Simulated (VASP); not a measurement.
# PbSe (F-43m) in VASP: further runs

Aim: see how the results for PbSe move with the level of theory and the settings. Levels: LDA, PBE. Tasks: single point.

Everything below comes from runs of VASP 6.6.1. Logs are shortened: lines on timing, memory, paths and dates and some standing lists are left out, and cuts for length are marked.

### Step 1. The cell of the first run

The structure is cubic, space group F-43m (No. 216). The conventional cell has a = 6.846 Å, b = 6.846 Å, c = 6.846 Å, α = 90.00°, β = 90.00°, γ = 90.00°. Pb (site symmetry -43m) has 4 Se at 2.96 Å within 3.9 Å. Within 3.9 Å of Se (site symmetry -43m) lie 4 Pb at 2.96 Å.

### Step 2. Single point, LDA

Input file INCAR:

```
SYSTEM = PbSe
PREC = Accurate
ENCUT = 500
EDIFF = 1E-6
ISMEAR = 0
SIGMA = 0.01
LREAL = .False.
LASPH = .True.
NELM = 120
ALGO = Normal
ISIF = 2
LWAVE = .False.
LCHARG = .False.
GGA = CA
NBANDS = 17
GGA_COMPAT = .False.
```

Input file KPOINTS:

```
Automatic mesh
0
Gamma
  2 2 2
  0 0 0
```

Input file POSCAR:

```
PbSe
1.0
    0.0000000000      3.4232041400      3.4232041400
    3.4232041400      0.0000000000      3.4232041400
    3.4232041400      3.4232041400      0.0000000000
Pb Se
1 1
Direct
    0.0000000000      0.0000000000      0.0000000000
    0.2500000000      0.2500000000      0.2500000000
```

Potentials or basis: VASP PAW LDA potentials, release 64 (Pb_d, Se).

On the command line:

```console
> cat potpaw_LDA.64/Pb_d/POTCAR potpaw_LDA.64/Se/POTCAR > POTCAR
> mpirun -np 1 vasp_std > vasp.out
```

OUTCAR:

```text
SYSTEM = PbSe
   PREC = Accurate
   ENCUT = 500
   EDIFF = 1E-6
   ISMEAR = 0
   LREAL = .False.
   LASPH = .True.
   NELM = 120
   ISIF = 2
   GGA = CA

 ion  position               nearest neighbor table
   1  0.000  0.000  0.000-   2 2.96   2 2.96   2 2.96   2 2.96
   2  0.250  0.250  0.250-   1 2.96   1 2.96   1 2.96   1 2.96

  LATTYP: Found a face centered cubic cell.
 ALAT       =     6.8464082800

  Lattice vectors:

 A1 = (   0.0000000000,   3.4232041400,   3.4232041400)
 A2 = (   3.4232041400,   0.0000000000,   3.4232041400)
 A3 = (   3.4232041400,   3.4232041400,   0.0000000000)

Analysis of symmetry for initial positions (statically):
=====================================================================
 Subroutine PRICEL returns:
 Original cell was already a primitive cell.

 Routine SETGRP: Setting up the symmetry group for a
 face centered cubic supercell.

 Subroutine GETGRP returns: Found 24 space group operations
 (whereof 24 operations were pure point group operations)
 out of a pool of 48 trial point group operations.

The static configuration has the point symmetry T_d .

Analysis of symmetry for dynamics (positions and initial velocities):
=====================================================================
 Subroutine PRICEL returns:
 Original cell was already a primitive cell.

 Routine SETGRP: Setting up the symmetry group for a
 face centered cubic supercell.

 Subroutine GETGRP returns: Found 24 space group operations
 (whereof 24 operations were pure point group operations)
 out of a pool of 48 trial point group operations.

The dynamic configuration has the point symmetry T_d .

 Subroutine INISYM returns: Found 24 space group operations
 (whereof 24 operations are pure point group operations),
 and found     1 'primitive' translations

----------------------------------------------------------------------------------------

                                     Primitive cell

  volume of cell :      80.2284

  direct lattice vectors                    reciprocal lattice vectors
     0.000000000  3.423204140  3.423204140    -0.146061987  0.146061987  0.146061987
     3.423204140  0.000000000  3.423204140     0.146061987 -0.146061987  0.146061987
     3.423204140  3.423204140  0.000000000     0.146061987  0.146061987 -0.146061987

  length of vectors
     4.841141722  4.841141722  4.841141722     0.252986783  0.252986783  0.252986783

[... 57 lines left out ...]
   NELM   =    120;   NELMIN=  2; NELMDL= -5     # of ELM steps
   EDIFF  = 0.1E-05   stopping-criterion for ELM
   LREAL  =      F    real-space projection
   EDIFFG = 0.1E-04   stopping-criterion for IOM
   NSW    =      0    number of steps for IOM
   IBRION =     -1    ionic relax: 0-MD 1-quasi-New 2-CG
   NFREE  =      0    steps in history (QN), initial steepest desc. (CG)
   ISIF   =      2    stress and relaxation
   ISYM   =      2    0-nonsym 1-usesym 2-fastsym
   POTIM  = 0.5000    time-step for ionic-motion
   TEBEG  =    0.0;   TEEND  =   0.0 temperature during run
   PSTRESS=    0.0 pullay stress
   NELECT =      20.0000    total number of electrons
   NUPDOWN=      -1.0000    fix difference up-down
   EMIN   =  10.00;   EMAX   =-10.00  energy-range for DOS
   EFERMI =   0.00;   METHOD = LEGACY
   ISMEAR =     0;   SIGMA  =   0.01  broadening in eV -4-tet -1-fermi 0-gaus
   EFERMI_NEDOS =   21; number of points for ismear=-14 and -15
   IALGO  =     38    algorithm
   IMIX   =      4    mixing-type and parameters
     AMIX     =   0.40;   BMIX     =  1.00
     AMIX_MAG =   1.60;   BMIX_MAG =  1.00
  volume/ion in A,a.u.               =      40.11       270.70
  Fermi-wavevector in a.u.,A,eV,Ry     =   1.030328  1.947037 14.443606  1.061575
  Thomas-Fermi vector in A             =   2.164420
   LORBIT       =      0    0 simple, 1 ext, 2 COOP (PROOUT), +10 PAW based schemes
   GGA     = CA    functional components
   LHFCALC =     F    Hartree Fock is set to
   AEXX    =    0.0000 exact exchange contribution
   IVDW    =     0    specifies the selected vdW correction
   LEPSILON=     F    determine dielectric tensor
   LRPA    =     F    only Hartree local field effects (RPA)
 non-spin polarized calculation
 Gauss-broadening in eV      SIGMA  =   0.01
  energy-cutoff  :      500.00
  volume of cell :       80.23
 maximum number of plane-waves:      2085
 NGX is ok and might be reduce to    36
   NGX = 17   NGY = 17   NGZ = 17

 number of electron      20.0000002 magnetization

 Free energy of the ion-electron system (eV)
  ---------------------------------------------------
  ext. energy  EPLUGINS =         0.00000000
  ---------------------------------------------------
  free energy    TOTEN  =        -9.04084136 eV

  energy without entropy =       -9.04084136  energy(sigma->0) =       -9.04084136

 E-fermi :   1.6692     XC(G=0):  -8.1605

 val. band max:        1.5807405879   @ k =   0.5000   0.5000   0.0000
 cond. band min:       2.5894826750   @ k =   0.5000   0.5000   0.0000
 fundamental gap:      1.0087420871
 Fermi energy:         1.6691621789

 k-point     1 :       0.0000    0.0000    0.0000
  band No.  band energies     occupation
      1     -14.6632      2.00000
      2     -14.6632      2.00000
      3     -14.6632      2.00000
      4     -14.6289      2.00000
      5     -14.6289      2.00000
      6     -10.7012      2.00000
[... 37 lines left out ...]
      4     -14.6353      2.00000
      5     -14.6226      2.00000
      6      -9.8699      2.00000
[... 9 lines left out ...]
     16      11.8361      0.00000
     17      11.9396      0.00000

------------------------ aborting loop because EDIFF is reached ----------------------------------------

  FORCE on cell =-STRESS in cart. coord.  units (eV):
  Direction    XX          YY          ZZ          XY          YZ          ZX
  --------------------------------------------------------------------------------------
  -------------------------------------------------------------------------------------
  Total       -1.4435242     -1.4435242     -1.4435242      0.0000000     -0.0000000      0.0000000
  in kB      -28.8274520    -28.8274520    -28.8274520      0.0000000     -0.0000000      0.0000000
  external PRESSURE =     -28.8274520 kB  Pullay stress =       0.0000000 kB

 VOLUME and BASIS-vectors are now :
 -----------------------------------------------------------------------------
  energy-cutoff  :      500.00
  volume of cell :       80.23
      direct lattice vectors                 reciprocal lattice vectors
     0.000000000  3.423204140  3.423204140    -0.146061987  0.146061987  0.146061987
     3.423204140  0.000000000  3.423204140     0.146061987 -0.146061987  0.146061987
     3.423204140  3.423204140  0.000000000     0.146061987  0.146061987 -0.146061987

 POSITION                                       TOTAL-FORCE (eV/Angst)
 -----------------------------------------------------------------------------------
      0.00000      0.00000      0.00000         0.000000      0.000000      0.000000
      1.71160      1.71160      1.71160        -0.000000     -0.000000     -0.000000
 -----------------------------------------------------------------------------------
    total drift:                               -0.000000     -0.000000     -0.000000

  FREE ENERGIE OF THE ION-ELECTRON SYSTEM (eV)
  ---------------------------------------------------
  free  energy   TOTEN  =        -9.0408413555 eV

  energy  without entropy=       -9.0408413555  energy(sigma->0) =       -9.04084136
```

stdout:

```text
POSCAR found type information on POSCAR PbSe
 POSCAR found :  2 types and       2 ions
 scaLAPACK will be used
 LDA part: xc-table for (Slater(with rela. corr.)+CA(PZ))
 , standard interpolation
 POSCAR, INCAR and KPOINTS ok, starting setup
 FFT: planning ... GRIDC
 FFT: planning ... GRID_SOFT
 FFT: planning ... GRID
 WAVECAR not read
 entering main loop
```

Run time: 9.2 s. Hardware: 1 thread of Intel Xeon 8259CL, shared host; peak memory 0.17 GiB.

What came out:

* Free energy: -9.0408 eV
* Pressure: -2.9 GPa
* Band gap on the k mesh: 1.01 eV, direct

Levels at points of the mesh, in eV from the valence-band top:
| k point | band 6 | band 7 | band 8 | band 9 | band 10 | band 11 | band 12 | band 13 | band 14 | band 15 |
| --- | --- | --- | --- | --- | --- | --- | --- | --- | --- | --- |
| (0.00, 0.00, 0.00) | -12.28 | -5.94 | -1.07 | -1.07 | -1.07 | 2.56 | 2.56 | 2.56 | 4.99 | 8.72 |
| (0.50, 0.00, 0.00) | -11.68 | -7.41 | -1.62 | -1.62 | -1.54 | 3.32 | 3.32 | 4.06 | 6.82 | 8.27 |
| (0.50, 0.50, 0.00) | -11.45 | -7.76 | -2.33 | -2.33 | 0.00 | 1.01 | 5.30 | 5.30 | 6.27 | 8.30 |

Caveat: the k points lie up to 0.79 Å⁻¹ apart; spin-orbit coupling is left out, which moves the levels of the heavy elements.

### Step 3. Single point, PBE

Input file INCAR:

```
SYSTEM = PbSe
ALGO = Normal
EDIFF = 1E-6
ENCUT = 500
GGA = PE
GGA_COMPAT = .False.
ISIF = 2
ISMEAR = 0
LASPH = .True.
LCHARG = .False.
LREAL = .False.
LWAVE = .False.
NBANDS = 17
NELM = 120
PREC = Accurate
SIGMA = 0.01
```

Input file KPOINTS:

```
k-points
0
Gamma
  2 2 2
  0 0 0
```

POSCAR is that of step 2.

Potentials or basis: VASP PAW PBE potentials, release 64 (Pb_d, Se).

On the command line:

```console
> cat potpaw_PBE.64/Pb_d/POTCAR potpaw_PBE.64/Se/POTCAR > POTCAR
> mpirun -np 1 vasp_std > vasp.out
```

It took 14 s on 1 thread of Intel Xeon 8259CL, shared host; peak memory 0.2 GiB.

Results (log left out):

```yaml
Free_energy: -8.0570 eV
Pressure: -0.3 GPa
Band_gap_on_the_k_mesh: 1.17 eV, direct
```

Levels at points of the mesh, in eV from the valence-band top:
```tsv
k point	band 7	band 8	band 9	band 10	band 11	band 12	band 13	band 14
(0.00, 0.00, 0.00)	-5.88	-1.10	-1.10	-1.10	2.64	2.64	2.64	5.20
(0.50, 0.00, 0.00)	-7.37	-1.63	-1.63	-1.49	3.40	3.40	4.18	7.04
(0.50, 0.50, 0.00)	-7.72	-2.32	-2.32	0.00	1.17	5.38	5.38	6.39
```

Caveat: the k points lie up to 0.79 Å⁻¹ apart; spin-orbit coupling is left out, which moves the levels of the heavy elements. A k mesh can miss the band edges.

### Step 4. Single point, PBE

Input file INCAR:

```
SYSTEM = PbSe
  ALGO = Normal
  EDIFF = 1E-6
  ENCUT = 500
  GGA = PE
  GGA_COMPAT = .False.
  ISIF = 2
  ISMEAR = 0
  LASPH = .True.
  LCHARG = .False.
  LREAL = .False.
  LWAVE = .False.
  NBANDS = 17
  NELM = 120
  PREC = Accurate
  SIGMA = 0.01
```

Input file KPOINTS:

```
k-points
0
Gamma
  4 4 4
  0 0 0
```

POSCAR is that of step 3.

On the command line:

```console
> cat potpaw_PBE.64/Pb_d/POTCAR potpaw_PBE.64/Se/POTCAR > POTCAR
> mpirun -np 1 vasp_std > vasp.out
```

Run time: 22 s. Hardware: 1 thread of Intel Xeon 8259CL, shared host; peak memory 0.2 GiB.

It converged, with:

```yaml
Free_energy: -7.8408 eV
Pressure: 0.7 GPa
Band_gap_on_the_k_mesh: 0.62 eV, indirect (least direct gap 1.15 eV)
```

Levels at points of the mesh, in eV from the valence-band top:
```
           k point  band 7  band 8  band 9  band 10  band 11  band 12  band 13  band 14
(0.00, 0.00, 0.00)   -6.40   -1.64   -1.64    -1.64     2.10     2.10     2.10     4.70
(0.50, 0.00, 0.00)   -7.89   -2.17   -2.17    -2.02     2.86     2.86     3.64     6.52
(0.50, 0.50, 0.00)   -8.25   -2.86   -2.86    -0.53     0.62     4.85     4.85     5.92
```

Caveat: spin-orbit coupling is left out, which moves the levels of the heavy elements.

### Step 5. The runs side by side

| level | potentials or basis | k mesh | gap on the mesh (eV) | pressure (GPa) |
| --- | --- | --- | --- | --- |
| LDA | VASP PAW LDA potentials, release 64 (Pb_d, Se) | 2 × 2 × 2 | 1.01 | -2.9 |
| PBE | VASP PAW PBE potentials, release 64 (Pb_d, Se) | 2 × 2 × 2 | 1.17 | -0.3 |
| PBE | VASP PAW PBE potentials, release 64 (Pb_d, Se) | 4 × 4 × 4 | 0.62 | 0.7 |

Alike in all rows: task single point; no spin polarisation; cell as given; cutoff (eV) 500; smearing gaussian 0.01 eV.

Caveats: some runs use coarse meshes; spin-orbit coupling is left out, which moves the levels of the heavy elements.

Total energies depend on the potentials used, so only differences within one code and one set of settings carry meaning.
